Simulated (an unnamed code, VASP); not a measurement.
## Two plane-wave programs on Sr5AlO2

```
Sr Al O
1.0
     3.94827    2.27953    7.66230
    -3.94827    2.27953    7.66230
     0.00000   -4.55907    7.66230
Sr Al O
5 1 2
Direct
  0.33178 0.33178 0.33178
  0.66822 0.66822 0.66822
  0.00000 0.00000 0.50000
  0.50000 0.00000 0.00000
  0.00000 0.50000 0.00000
  0.50000 0.50000 0.50000
  0.57309 0.57309 0.57309
  0.42691 0.42691 0.42691
```

Alike in both runs: functional PBE; k mesh 3 × 3 × 3; occupations gaussian, width 0.2 eV; no spin polarisation.

The unnamed code relaxed the structure, and its values are those at the end. VASP's run is a single point on that final structure, the one shown.

```csv
,VASP,unnamed code
version,VASP 6.6.1,unnamed code
potentials or method,"VASP PAW PBE potentials, release 64 (Sr_sv, Al, O_h)","scalar-relativistic, plane waves, PAW"
plane-wave cutoff (eV),1340,420
valence electrons in the cell,65,65
```

The unnamed code gave:

| Item | Value |
| --- | --- |
| gap on the k mesh at the Fermi level (eV) | none |
| pressure (GPa) | 0.2 |
| rms of the force components (eV/Å) | 0.003 |

Question: What did VASP give for the same quantities?

Answer: gap on the k mesh at the Fermi level (eV): none; pressure (GPa): 0.2; rms of the force components (eV/Å): 0.043.

A gap of «none» marks a metal or a gap that the smearing closes.

Time and hardware:

- unnamed code: 50 s of wall time on 1 thread of an AMD EPYC 7R43 (Zen 3), started by `dft run input.yaml --threads 1 --pin off --max-ram 2560MiB --backend cpu --events-out ev --progress --plain --runs-dir out`.

Each time is that of a single run on a host shared with other jobs, which can slow it. The unnamed code's time covers its whole relaxation, of 13 steps. The unnamed code was a development build.
